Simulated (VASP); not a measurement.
Set up this calculation in VASP 6.6.1, as the native input.

```
Task                               : single point
Functional                         : HSE06
Potentials or basis                : VASP PAW PBE potentials, release 64 (Li_sv, Nb_sv, O)
Cutoff                             : 520 eV
k mesh                             : 4 × 4 × 4
Occupations                        : gaussian, width 0.01 eV
Spin                               : no spin polarisation
Dipole correction                  : no
Grid for exact exchange (PRECFOCK) : Fast
Further INCAR settings             : ALGO = Normal; EDIFF = 1e-07; NBANDS = 25
Share of exact exchange            : 0.25
Screening parameter                : 0.2079 1/Å
```

The system is LiNbO3.

```xyz
5
Lattice="3.9332 0.0000 0.0000 0.0000 3.9332 0.0000 0.0000 0.0000 3.9332" Properties=species:S:1:pos:R:3 pbc="T T T"
Li    0.0000    0.0000    0.0000
Nb    1.9666    1.9666    1.9666
O     1.9666    1.9666    0.0000
O     1.9666    0.0000    1.9666
O     0.0000    1.9666    1.9666
```

These files were run (other wordings do the same):

POSCAR

```
LiNbO3
1.0
    3.9331683584      0.0000000000      0.0000000000
    0.0000000000      3.9331683584      0.0000000000
    0.0000000000      0.0000000000      3.9331683584
Li Nb O
1 1 3
Direct
    0.0000000000      0.0000000000      0.0000000000
    0.5000000000      0.5000000000      0.5000000000
    0.5000000000      0.5000000000      0.0000000000
    0.5000000000      0.0000000000      0.5000000000
    0.0000000000      0.5000000000      0.5000000000
```

INCAR.step1

```
  PREC = Accurate
  ENCUT = 520
  EDIFF = 1E-5
  ISMEAR = 0
  SIGMA = 0.01
  LREAL = False
  LASPH = True
  NELM = 60
  ALGO = Normal
  ISIF = 2
  LWAVE = True
  LCHARG = False
  GGA = PE
  NBANDS = 25
```

INCAR.step2

```
  PREC = Accurate
  ENCUT = 520
  EDIFF = 1E-7
  ISMEAR = 0
  SIGMA = 0.01
  LREAL = False
  LASPH = True
  NELM = 60
  ALGO = Normal
  ISIF = 2
  LWAVE = False
  LCHARG = False
  GGA = PE
  LHFCALC = True
  HFSCREEN = 0.2079
  PRECFOCK = Fast
  ISTART = 1
  NBANDS = 25
```

KPOINTS

```
Automatic mesh
0
Gamma
  4 4 4
```

Potentials or basis: VASP PAW PBE potentials, release 64 (Li_sv, Nb_sv, O).

Launch:

```console
$ cat potpaw_PBE.64/Li_sv/POTCAR potpaw_PBE.64/Nb_sv/POTCAR potpaw_PBE.64/O/POTCAR > POTCAR
$ cp INCAR.step1 INCAR
$ mpirun -np 1 vasp_std > vasp.out
$ cp INCAR.step2 INCAR
$ mpirun -np 1 vasp_std > vasp.out
```

Results of the run:

The band gap on the k mesh is 2.97 eV (least direct gap 3.87 eV).

Wall time 11 min on 1 thread of Intel(R) Xeon(R) Platinum 8259CL CPU @ 2.50GHz (Skylake/Cascade Lake), with other jobs on the host, peak memory 0.28 GiB.
